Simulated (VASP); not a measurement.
Here is a VASP 6.6.1 calculation.

The input INCAR:

```
SYSTEM = Zr2S3
  PREC = Accurate
  ENCUT = 600
  EDIFF = 1E-6
  ISMEAR = 0
  SIGMA = 0.1
  LREAL = .False.
  LASPH = .True.
  NELM = 100
  ALGO = Normal
  ISIF = 3
  LWAVE = .False.
  LCHARG = .False.
  GGA = PE
  IBRION = 2
  NSW = 90
  EDIFFG = -0.04
```

KPOINTS

```
regular mesh
0
Gamma
  4 4 4
  0 0 0
```

File POSCAR:

```
Zr2S3
1.0
    3.3094140911     -4.4889220549      0.0000000000
    3.3094140911      4.4889220549      0.0000000000
    0.0000000000      0.0000000000      6.7673420449
Zr S
4 6
Direct
    0.4268000000      0.5732000000      0.8371000000
    0.5732000000      0.4268000000      0.3371000000
    0.8943000000      0.1057000000      0.1145000000
    0.1057000000      0.8943000000      0.6145000000
    0.3873000000      0.0663000000      0.0000000000
    0.6127000000      0.9337000000      0.5000000000
    0.9337000000      0.6127000000      0.0000000000
    0.0663000000      0.3873000000      0.5000000000
    0.2059000000      0.7941000000      0.1577000000
    0.7941000000      0.2059000000      0.6577000000
```

Potentials or basis: VASP PAW PBE potentials, release 64 (Zr_sv, S).

The run is started by

```bash
$ cat potpaw_PBE.64/Zr_sv/POTCAR potpaw_PBE.64/S/POTCAR > POTCAR
$ mpirun -np 1 vasp_std > vasp.out
```

Task: What does it give for the relaxed cell?

Result: a = 5.205 Å, b = 5.205 Å, c = 8.520 Å, α = 90.00°, β = 90.00°, γ = 80.54°.

Task: What does it give for the relaxed volume?

Result: 22.77 Å³/atom.

Task: Estimate the space group after relaxing (to 0.1 Å).

Result: Cmc2_1 (No. 36).

Task: Estimate the band gap on the k mesh.

Result: Zero (bands 42 and 43 overlap by 0.32 eV).

The path:
```csv
step,energy change (eV),largest force (eV/Å),pressure (GPa),volume (Å³)
1,0.0000,6.8110,-0.39,201.07
3,-7.6303,1.6328,-6.04,197.55
5,-8.8938,2.2812,9.25,178.08
7,-9.9115,1.5916,8.57,182.32
9,-11.0875,1.8174,0.22,201.54
11,-11.6267,0.8921,-1.55,206.97
13,-12.1325,0.6553,0.44,207.64
15,-12.4850,1.1174,-0.27,212.69
17,-13.3754,1.0908,-3.90,223.26
19,-13.7250,1.5641,-0.30,215.44
21,-14.0737,0.8840,1.40,212.94
23,-14.2378,0.9376,-1.95,222.51
25,-14.4044,0.5186,0.20,220.65
27,-14.4560,0.4480,0.53,221.54
29,-14.5224,0.3782,-0.10,224.56
31,-14.5986,0.3474,-0.01,226.32
33,-14.6941,0.4801,-0.13,228.19
35,-14.7844,0.2942,-0.24,227.94
37,-14.8243,0.2094,0.51,226.45
39,-14.8655,0.1401,0.06,228.25
41,-14.8733,0.0911,-0.31,229.01
43,-14.8764,0.0957,0.02,228.04
45,-14.8785,0.0326,-0.06,227.67
```

Caveat: a cell axis changed by over 15 % at a fixed basis, so the end point is rough.

The PBE cell relaxation behind this (10 atoms in its input) took 84 min of wall time on one MPI rank of Intel Xeon 6975P-C (Granite Rapids). The host was shared with other jobs, which can slow a run.
